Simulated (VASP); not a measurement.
Input of a VASP 6.6.1 run:

Contents of INCAR:

```
SYSTEM = NaCl
PREC = Accurate
ENCUT = 600
EDIFF = 1E-8
ISMEAR = -1
SIGMA = 0.05
LREAL = .False.
LASPH = .True.
NELM = 60
ALGO = Normal
ISIF = 3
LWAVE = .False.
LCHARG = .True.
IBRION = 6
NFREE = 2
POTIM = 0.015
NSW = 1
```

Contents of KPOINTS:

```
Automatic mesh
0
Gamma
  6 6 6
  0 0 0
```

POSCAR

```
NaCl
1.0
    3.5021900000      0.0000000000      0.0000000000
    0.0000000000      3.5021900000      0.0000000000
    0.0000000000      0.0000000000      3.5021900000
Cl Na
1 1
Direct
    0.5000000000      0.5000000000      0.5000000000
    0.0000000000      0.0000000000      0.0000000000
```

Potentials or basis: VASP PAW LDA potentials, release 64 (Cl, Na_pv).

Launch:

```console
$ cat potpaw_LDA.64/Cl/POTCAR potpaw_LDA.64/Na_pv/POTCAR > POTCAR
$ mpirun -np 1 vasp_std > vasp.out
```

Predict the elastic constants C11, C12, C44.

67, -5, -4 GPa.

Estimate the Voigt bulk modulus.

19 GPa.

Predict the highest phonon frequency at Γ, LO-TO splitting left out.

47 cm⁻¹.

Phonon frequencies in cm⁻¹ (negative: imaginary):
```csv
q point,frequencies
"(0.000, 0.000, 0.000)",0 0 0 47 47 47
```

On the elastic constants: the cell is under a tension of 3.1 GPa (a pressure of −3.1 GPa), the mean of the first three numbers on OUTCAR's first "in kB" line. By the convention of its IBRION = 6 tables, VASP leaves the pressure out of the nine constants of the upper-left block (C11, C12, …, C33). The slopes of stress against strain, which give the moduli and decide stability, include it. So 3.1 GPa was taken from those nine, and the others, such as C44, are unchanged. That makes C11 67 GPa in place of 71, and the Voigt bulk modulus 19 GPa in place of 22.

Caveat: the cell is under stress, which shifts elastic constants; the elastic tensor has a negative eigenvalue, so either the cell is unstable as it stands or the mesh is too thin.

Timing: the LDA elastic-constant run behind this (2 atoms in its input) took 4.6 min (wall time) on one MPI rank of AMD EPYC 7R13. The host was shared, so the time is rough.
